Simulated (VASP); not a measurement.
# Al (Pm-3m) in VASP: single point with PBE

Aim: the single point of Al with PBE.

Everything below comes from runs of VASP 6.6.1. Logs are shortened: lines on timing, memory, paths and dates and some standing lists are left out, and cuts for length are marked.

### Step 1. The cell of the first run

It takes space group Pm-3m (No. 221, cubic). The conventional cell has a = 2.998 Å, b = 2.998 Å, c = 2.998 Å, α = 90.00°, β = 90.00°, γ = 90.00°. Within 3.9 Å of Al (site symmetry m-3m) lie 6 Al at 3.00 Å.

### Step 2. Single point, PBE

INCAR

```
  PREC = Accurate
  ENCUT = 500
  EDIFF = 1E-6
  ISMEAR = 1
  SIGMA = 0.1
  LREAL = F
  LASPH = T
  NELM = 120
  ALGO = Normal
  ISIF = 2
  LWAVE = F
  LCHARG = F
  GGA = PE
  NBANDS = 8
  GGA_COMPAT = F
```

KPOINTS

```
regular mesh
0
Gamma
  8 8 8
```

POSCAR

```
Al
1.0
    2.9979100000      0.0000000000      0.0000000000
    0.0000000000      2.9979100000      0.0000000000
    0.0000000000      0.0000000000      2.9979100000
Al
1
Direct
    0.0000000000      0.0000000000      0.0000000000
```

Potentials or basis: VASP PAW PBE potentials, release 64 (Al).

On the command line:

```console
$ cat potpaw_PBE.64/Al/POTCAR > POTCAR
$ mpirun -np 1 vasp_std > vasp.out
```

OUTCAR:

```text
PREC = Accurate
   ENCUT = 500
   EDIFF = 1E-6
   ISMEAR = 1
   LREAL = F
   LASPH = T
   NELM = 120
   ISIF = 2
   GGA = PE

 ion  position               nearest neighbor table
   1  0.000  0.000  0.000-

  LATTYP: Found a simple cubic cell.
 ALAT       =     2.9979100000

  Lattice vectors:

 A1 = (   2.9979100000,   0.0000000000,   0.0000000000)
 A2 = (   0.0000000000,   2.9979100000,   0.0000000000)
 A3 = (   0.0000000000,   0.0000000000,   2.9979100000)

Analysis of symmetry for initial positions (statically):
=====================================================================
 Subroutine PRICEL returns:
 Original cell was already a primitive cell.

 Routine SETGRP: Setting up the symmetry group for a
 simple cubic supercell.

 Subroutine GETGRP returns: Found 48 space group operations
 (whereof 48 operations were pure point group operations)
 out of a pool of 48 trial point group operations.

The static configuration has the point symmetry O_h .

Analysis of symmetry for dynamics (positions and initial velocities):
=====================================================================
 Subroutine PRICEL returns:
 Original cell was already a primitive cell.

 Routine SETGRP: Setting up the symmetry group for a
 simple cubic supercell.

 Subroutine GETGRP returns: Found 48 space group operations
 (whereof 48 operations were pure point group operations)
 out of a pool of 48 trial point group operations.

The dynamic configuration has the point symmetry O_h .

 Subroutine INISYM returns: Found 48 space group operations
 (whereof 48 operations are pure point group operations),
 and found     1 'primitive' translations

----------------------------------------------------------------------------------------

                                     Primitive cell

  volume of cell :      26.9436

  direct lattice vectors                    reciprocal lattice vectors
     2.997910000  0.000000000  0.000000000     0.333565717  0.000000000  0.000000000
     0.000000000  2.997910000  0.000000000     0.000000000  0.333565717  0.000000000
     0.000000000  0.000000000  2.997910000     0.000000000  0.000000000  0.333565717

  length of vectors
     2.997910000  2.997910000  2.997910000     0.333565717  0.333565717  0.333565717

  position of ions in fractional coordinates (direct lattice)
     0.000000000  0.000000000  0.000000000

  ion indices of the primitive-cell ions
   primitive index   ion index
[... 70 lines left out ...]
   LASPH  =      T    aspherical Exc in radial PAW
   ENCUT  =  500.0 eV  36.75 Ry    6.06 a.u.   5.47  5.47  5.47*2*pi/ulx,y,z
   NELM   =    120;   NELMIN=  2; NELMDL= -5     # of ELM steps
   EDIFF  = 0.1E-05   stopping-criterion for ELM
   LREAL  =      F    real-space projection
   EDIFFG = 0.1E-04   stopping-criterion for IOM
   NSW    =      0    number of steps for IOM
   IBRION =     -1    ionic relax: 0-MD 1-quasi-New 2-CG
   NFREE  =      0    steps in history (QN), initial steepest desc. (CG)
   ISIF   =      2    stress and relaxation
   ISYM   =      2    0-nonsym 1-usesym 2-fastsym
   POTIM  = 0.5000    time-step for ionic-motion
   TEBEG  =    0.0;   TEEND  =   0.0 temperature during run
   PSTRESS=    0.0 pullay stress
   NELECT =       3.0000    total number of electrons
   NUPDOWN=      -1.0000    fix difference up-down
   EMIN   =  10.00;   EMAX   =-10.00  energy-range for DOS
   EFERMI =   0.00;   METHOD = LEGACY
   ISMEAR =     1;   SIGMA  =   0.10  broadening in eV -4-tet -1-fermi 0-gaus
   EFERMI_NEDOS =   21; number of points for ismear=-14 and -15
   IALGO  =     38    algorithm
   IMIX   =      4    mixing-type and parameters
     AMIX     =   0.40;   BMIX     =  1.00
     AMIX_MAG =   1.60;   BMIX_MAG =  1.00
  volume/ion in A,a.u.               =      26.94       181.82
  Fermi-wavevector in a.u.,A,eV,Ry     =   0.787584  1.488317  8.439529  0.620288
  Thomas-Fermi vector in A             =   1.892353
   LORBIT       =      0    0 simple, 1 ext, 2 COOP (PROOUT), +10 PAW based schemes
   GGA     = PE    functional components
   LHFCALC =     F    Hartree Fock is set to
   AEXX    =    0.0000 exact exchange contribution
   IVDW    =     0    specifies the selected vdW correction
   LEPSILON=     F    determine dielectric tensor
   LRPA    =     F    only Hartree local field effects (RPA)
 non-spin polarized calculation
 Methfessel and Paxton  Order N= 1 SIGMA  =   0.10
  energy-cutoff  :      500.00
  volume of cell :       26.94
 maximum number of plane-waves:       703
 NGX is ok and might be reduce to    24
   NGX = 11   NGY = 11   NGZ = 11

 number of electron       3.0000000 magnetization

 Free energy of the ion-electron system (eV)
  ---------------------------------------------------
  ext. energy  EPLUGINS =         0.00000000
  ---------------------------------------------------
  free energy    TOTEN  =        -3.14970727 eV

  energy without entropy =       -3.14888308  energy(sigma->0) =       -3.14943254

 E-fermi :   3.2261     XC(G=0):  -8.4459

 val. band max:        3.1946226908   @ k =   0.5000   0.3750   0.2500
 cond. band min:       3.2689856473   @ k =   0.5000   0.5000   0.1250
 fundamental gap:      0.0743629565
 Fermi energy:         3.2260625687

 k-point     1 :       0.0000    0.0000    0.0000
  band No.  band energies     occupation
      1      -4.6103      2.00000
      2      10.6041      0.00000
      3      10.6041      0.00000
      4      10.6041      0.00000
      5      10.7451      0.00000
      6      10.7451      0.00000
      7      15.5506      0.00000
      8      23.6197      0.00000
[... 243 lines left out ...]
 k-point    24 :       0.5000    0.3750    0.1250
  band No.  band energies     occupation
      1       1.0973      2.00000
      2       2.5349      2.00000
      3       5.0303     -0.00000
      4       7.5964      0.00000
      5      12.6429      0.00000
      6      14.7948      0.00000
      7      16.6875      0.00000
      8      20.0818      0.00000

 [... further k-points ...]
[... 5 lines left out ...]
  --------------------------------------------------------------------------------------
  -------------------------------------------------------------------------------------
  Total       -1.3906868     -1.3906868     -1.3906868      0.0000000      0.0000000      0.0000000
  in kB      -82.6959320    -82.6959320    -82.6959320      0.0000000      0.0000000      0.0000000
  external PRESSURE =     -82.6959320 kB  Pullay stress =       0.0000000 kB

 VOLUME and BASIS-vectors are now :
 -----------------------------------------------------------------------------
  energy-cutoff  :      500.00
  volume of cell :       26.94
      direct lattice vectors                 reciprocal lattice vectors
     2.997910000  0.000000000  0.000000000     0.333565717  0.000000000  0.000000000
     0.000000000  2.997910000  0.000000000     0.000000000  0.333565717  0.000000000
     0.000000000  0.000000000  2.997910000     0.000000000  0.000000000  0.333565717

 POSITION                                       TOTAL-FORCE (eV/Angst)
 -----------------------------------------------------------------------------------
      0.00000      0.00000      0.00000         0.000000      0.000000      0.000000
 -----------------------------------------------------------------------------------
    total drift:                               -0.000000      0.000000      0.000000

  FREE ENERGIE OF THE ION-ELECTRON SYSTEM (eV)
  ---------------------------------------------------
  free  energy   TOTEN  =        -3.1497072671 eV

  energy  without entropy=       -3.1488830759  energy(sigma->0) =       -3.14943254
```

OSZICAR:

```text
N       E                     dE             d eps       ncg     rms          rms(c)
DAV:   1    -0.205792539521E+01   -0.20579E+01   -0.71742E+02   560   0.187E+02
DAV:   2    -0.314896466733E+01   -0.10910E+01   -0.10655E+01   744   0.151E+01
DAV:   3    -0.315700985710E+01   -0.80452E-02   -0.80279E-02   728   0.141E+00
DAV:   4    -0.315705396952E+01   -0.44112E-04   -0.44112E-04   776   0.879E-02
DAV:   5    -0.315705445045E+01   -0.48093E-06   -0.48103E-06   752   0.699E-03    0.731E-01
DAV:   6    -0.315249716388E+01    0.45573E-02   -0.31792E-03   688   0.222E-01    0.428E-01
DAV:   7    -0.314969904612E+01    0.27981E-02   -0.76440E-03   608   0.338E-01    0.822E-02
DAV:   8    -0.314970690725E+01   -0.78611E-05   -0.70803E-05   776   0.483E-02    0.778E-03
DAV:   9    -0.314970796715E+01   -0.10599E-05   -0.67422E-07   656   0.382E-03    0.157E-03
DAV:  10    -0.314970726714E+01    0.70001E-06   -0.35421E-08   464   0.940E-04
   1 F= -.31497073E+01 E0= -.31494325E+01  d E =-.824191E-03
```

stdout:

```text
POSCAR found type information on POSCAR Al
 POSCAR found :  1 types and       1 ions
 scaLAPACK will be used
 LDA part: xc-table for (Slater+PW92), standard interpolation
 POSCAR, INCAR and KPOINTS ok, starting setup
 FFT: planning ... GRIDC
 FFT: planning ... GRID_SOFT
 FFT: planning ... GRID
 WAVECAR not read
 entering main loop
```

Run time: 6.1 s. Hardware: 1 thread of Intel Xeon 8259CL, shared host; peak memory 0.13 GiB.

Results:

```
Free energy : -3.1497 eV
Pressure    : -8.3 GPa
```
